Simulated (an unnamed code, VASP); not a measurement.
# Two plane-wave programs on GaN

POSCAR

```
GaN
1.0
    1.1899881967      2.9749704919      2.9749704919
    2.9749704919      1.1899881967      2.9749704919
    2.9749704919      2.9749704919      1.1899881967
Ga N
1 1
Direct
    0.0000000000      0.0000000000      0.0000000000
    0.7500000000      0.7500000000      0.7500000000
```

INCAR.step1

```
PREC     = Accurate       # precision mode
ENCUT    = 520            # plane-wave cutoff, eV
ISMEAR   = 0              # smearing method
SIGMA    = 0.05           # smearing width, eV
LREAL    = False          # projectors in reciprocal space
LASPH    = True           # aspherical terms in the spheres
NELM     = 100            # most SCF steps
NBANDS   = 16             # bands
GGA      = PE             # functional
ALGO     = Normal         # electronic algorithm
EDIFF    = 1E-4           # SCF threshold, eV
LWAVE    = True           # write WAVECAR
LCHARG   = False          # write CHGCAR
```

Contents of INCAR.step2:

```
PREC     = Accurate       # precision mode
ENCUT    = 520            # plane-wave cutoff, eV
EDIFF    = 1E-6           # SCF threshold, eV
ISMEAR   = 0              # smearing method
SIGMA    = 0.05           # smearing width, eV
LREAL    = False          # projectors in reciprocal space
LASPH    = True           # aspherical terms in the spheres
NELM     = 100            # most SCF steps
ALGO     = Normal         # electronic algorithm
ISIF     = 2              # what is computed and relaxed
LWAVE    = False          # write WAVECAR
LCHARG   = True           # write CHGCAR
METAGGA  = R2SCAN         # meta-GGA
LMIXTAU  = True         
LELF     = True           # ELF
LVHAR    = True         
NBANDS   = 16             # bands
ISTART   = 1
```

File KPOINTS:

```
Automatic mesh
0
Gamma
  12 12 12
```

Input for the unnamed code:

```yaml
crystal:
  lattice:
    - [1.1899881967, 2.9749704919, 2.9749704919]
    - [2.9749704919, 1.1899881967, 2.9749704919]
    - [2.9749704919, 2.9749704919, 1.1899881967]
  atoms:
    - { symbol: Ga, position: [0.0, 0.0, 0.0] }
    - { symbol: "N", position: [0.75, 0.75, 0.75] }
basis:
  ecutwfc: 500
kpoints:
  mp_grid: { grid: [12, 12, 12] }
hamiltonian:
  xc: r2scan
scf:
  occupations: { method: gaussian, width: 0.05 }
output:
  forces: true
  stress: true
  eigenvalues: true
```

Alike in both runs: task single point; functional r2SCAN; k mesh 12 × 12 × 12; occupations gaussian, width 0.05 eV; no spin polarisation.

|  | VASP | unnamed code |
| --- | --- | --- |
| version | VASP 6.6.1 | unnamed code |
| potentials or method | VASP PAW PBE potentials, release 64 (Ga_d, N), cutoff 520 eV | scalar-relativistic, plane waves, PAW |
| valence electrons in the cell | 18 | 18 |

```csv
,VASP,unnamed code,unnamed code less VASP
gap on the k mesh at the Fermi level (eV),none,none,-
rms of the force components (eV/Å),1.476,1.349,-0.1278
```

VASP's potentials were made for PBE, not for r2SCAN. Atom by atom the forces differ by 0.128 eV/Å (rms over components). A gap of «none» marks a metal or a gap that the smearing closes. With one functional, cell and mesh, what is left measures potentials, basis and numerics.

Run times:

- unnamed code: 18 s of wall time on 1 thread of an Intel Xeon Platinum 8259CL (Skylake/Cascade Lake), started by `dft run input.yaml --threads 1 --pin off --max-ram 2560MiB --backend cpu --events-out ev --progress --plain --runs-dir out`.

Each run was timed once on a host shared with other jobs, which can slow it. A time includes anything else that the run computed. The unnamed code was a development build.
